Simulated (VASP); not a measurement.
# Cr (Pm-3m) in VASP: a series of runs, part 2 of 2

VASP 6.6.1. Earlier steps stand in the parts before.

**3. Single point, PBE**

This run uses another cell than the first one, of 13.31 Å³/atom, 1.020 times its volume.

Input file INCAR:

```
SYSTEM = Cr
PREC = Accurate
ENCUT = 500
EDIFF = 1E-6
ISMEAR = -1
SIGMA = 0.06122561905347299
LREAL = .False.
LASPH = .True.
NELM = 120
ALGO = Normal
ISIF = 2
LWAVE = .False.
LCHARG = .True.
GGA = PE
LELF = .True.
LVHAR = .True.
NBANDS = 12
GGA_COMPAT = .False.
```

Input file KPOINTS:

```
Automatic mesh
0
Gamma
  23 23 23
  0 0 0
```

Input file POSCAR:

```
Cr
1.0
    2.3700129015      0.0000000000      0.0000000000
    0.0000000000      2.3700129015      0.0000000000
    0.0000000000      0.0000000000      2.3700129015
Cr
1
Direct
    0.0000000000      0.0000000000      0.0000000000
```

Potentials or basis: VASP PAW PBE potentials, release 64 (Cr_pv).

Started as:

```console
$ cat potpaw_PBE.64/Cr_pv/POTCAR > POTCAR
$ mpirun -np 1 vasp_std > vasp.out
```

It took 24 s on 1 thread of AMD EPYC 7R13 (Zen 3), shared host; peak memory 0.13 GiB.

The run converged. Its results:

```yaml
Free_energy: -8.4956 eV
Pressure: -7.0 GPa
Band_gap_on_the_k_mesh: zero (band 6 reaches 10.13 eV, above the bottom of band 7 at 8.54 eV)
```

Levels at points of the mesh, in eV from the Fermi level:
| k point | band 3 | band 4 | band 5 | band 6 | band 7 | band 8 | band 9 | band 10 |
| --- | --- | --- | --- | --- | --- | --- | --- | --- |
| (0.00, 0.00, 0.00) | -42.58 | -7.20 | -3.02 | -3.02 | 2.33 | 2.33 | 2.33 | 7.49 |

Caveat: the run has no spin polarisation.

**4. Single point, PBE**

This run uses another cell than the first one, of 13.57 Å³/atom, 1.039 times its volume.

Input file INCAR:

```
SYSTEM = Cr
PREC = Accurate ; ENCUT = 500
EDIFF = 1E-6 ; ISMEAR = -1
SIGMA = 0.06122561905347299 ; LREAL = .False.
LASPH = .True. ; NELM = 120
ALGO = Normal ; ISIF = 2
LWAVE = .False. ; LCHARG = .False.
GGA = PE ; NBANDS = 12
GGA_COMPAT = .False.
```

KPOINTS is that of step 3.

Input file POSCAR:

```
Cr
1.0
    2.3851089321      0.0000000000      0.0000000000
    0.0000000000      2.3851089321      0.0000000000
    0.0000000000      0.0000000000      2.3851089321
Cr
1
Direct
    0.0000000000      0.0000000000      0.0000000000
```

Potentials or basis: VASP PAW PBE potentials, release 64 (Cr_pv).

Started as:

```console
$ cat potpaw_PBE.64/Cr_pv/POTCAR > POTCAR
$ mpirun -np 1 vasp_std > vasp.out
```

OUTCAR:

```text
SYSTEM = Cr
   PREC = Accurate
   ENCUT = 500
   EDIFF = 1E-6
   ISMEAR = -1
   LREAL = .False.
   LASPH = .True.
   NELM = 120
   ISIF = 2
   GGA = PE

 ion  position               nearest neighbor table
   1  0.000  0.000  0.000-

  LATTYP: Found a simple cubic cell.
 ALAT       =     2.3851089321

  Lattice vectors:

 A1 = (   2.3851089321,   0.0000000000,   0.0000000000)
 A2 = (   0.0000000000,   2.3851089321,   0.0000000000)
 A3 = (   0.0000000000,   0.0000000000,   2.3851089321)

[... 536 lines left out ...]
     11      25.9752      0.00000
     12      26.2688      0.00000

 [... further k-points ...]

------------------------ aborting loop because EDIFF is reached ----------------------------------------

  FORCE on cell =-STRESS in cart. coord.  units (eV):
  Direction    XX          YY          ZZ          XY          YZ          ZX
  --------------------------------------------------------------------------------------
  -------------------------------------------------------------------------------------
  Total       -0.8420422     -0.8420422     -0.8420422      0.0000000      0.0000000     -0.0000000
  in kB      -99.4305371    -99.4305371    -99.4305371      0.0000000      0.0000000     -0.0000000
  external PRESSURE =     -99.4305371 kB  Pullay stress =       0.0000000 kB

 VOLUME and BASIS-vectors are now :
 -----------------------------------------------------------------------------
  energy-cutoff  :      500.00
  volume of cell :       13.57
      direct lattice vectors                 reciprocal lattice vectors
     2.385108932  0.000000000  0.000000000     0.419268062  0.000000000  0.000000000
     0.000000000  2.385108932  0.000000000     0.000000000  0.419268062  0.000000000
     0.000000000  0.000000000  2.385108932     0.000000000  0.000000000  0.419268062

 POSITION                                       TOTAL-FORCE (eV/Angst)
 -----------------------------------------------------------------------------------
      0.00000      0.00000      0.00000         0.000000      0.000000      0.000000
 -----------------------------------------------------------------------------------
    total drift:                                0.000000      0.000000     -0.000000

  FREE ENERGIE OF THE ION-ELECTRON SYSTEM (eV)
  ---------------------------------------------------
  free  energy   TOTEN  =        -8.4822866720 eV

  energy  without entropy=       -8.4637425681  energy(sigma->0) =       -8.47301462
```

OSZICAR:

```text
N       E                     dE             d eps       ncg     rms          rms(c)
DAV:   1     0.812851760345E+02    0.81285E+02   -0.70082E+03  8796   0.113E+03
DAV:   2    -0.832402687667E+01   -0.89609E+02   -0.85996E+02  8892   0.287E+02
DAV:   3    -0.962340314241E+01   -0.12994E+01   -0.12904E+01  9808   0.421E+01
DAV:   4    -0.963127960466E+01   -0.78765E-02   -0.78762E-02  9500   0.330E+00
DAV:   5    -0.963138847839E+01   -0.10887E-03   -0.10887E-03  9696   0.357E-01    0.993E+00
DAV:   6    -0.850156460145E+01    0.11298E+01   -0.41944E+00  9228   0.300E+01    0.187E+00
DAV:   7    -0.848605335121E+01    0.15511E-01   -0.83430E-02  8992   0.427E+00    0.102E+00
DAV:   8    -0.848241707287E+01    0.36363E-02   -0.43245E-03  9652   0.769E-01    0.113E-01
DAV:   9    -0.848230385076E+01    0.11322E-03   -0.55609E-04  9104   0.331E-01    0.306E-02
DAV:  10    -0.848228740504E+01    0.16446E-04   -0.14288E-05  9660   0.507E-02    0.267E-03
DAV:  11    -0.848228667202E+01    0.73302E-06   -0.15903E-07  5404   0.533E-03
   1 F= -.84822867E+01 E0= -.84730146E+01  d E =-.185441E-01
```

stdout:

```text
POSCAR found type information on POSCAR Cr
 POSCAR found :  1 types and       1 ions
 scaLAPACK will be used
 LDA part: xc-table for (Slater+PW92), standard interpolation
 POSCAR, INCAR and KPOINTS ok, starting setup
 FFT: planning ... GRIDC
 FFT: planning ... GRID_SOFT
 FFT: planning ... GRID
 WAVECAR not read
 entering main loop
```

Run time: 23 s. Hardware: 1 thread of AMD EPYC 7R13 (Zen 3), shared host; peak memory 0.13 GiB.

What came out:

```
Free energy            : -8.4823 eV
Pressure               : -9.9 GPa
Band gap on the k mesh : zero (band 6 reaches 9.87 eV, above the bottom of band 7 at 8.32 eV)
```

Caveat: the run has no spin polarisation.

**5. Overview**

```tsv
cell	gap on the mesh (eV)	pressure (GPa)
a = 2.355 Å, 1 atom	none	-3.7
a = 2.370 Å, 1 atom	none	-7.0
a = 2.385 Å, 1 atom	none	-9.9
```

Alike in all rows: task single point; level PBE; potentials or basis VASP PAW PBE potentials, release 64 (Cr_pv); no spin polarisation; k mesh 23 × 23 × 23; cutoff (eV) 500; smearing fermi-dirac 0.0612256 eV.

Caveats: the run has no spin polarisation.

Absolute energies hang on the potentials; compare differences alone.
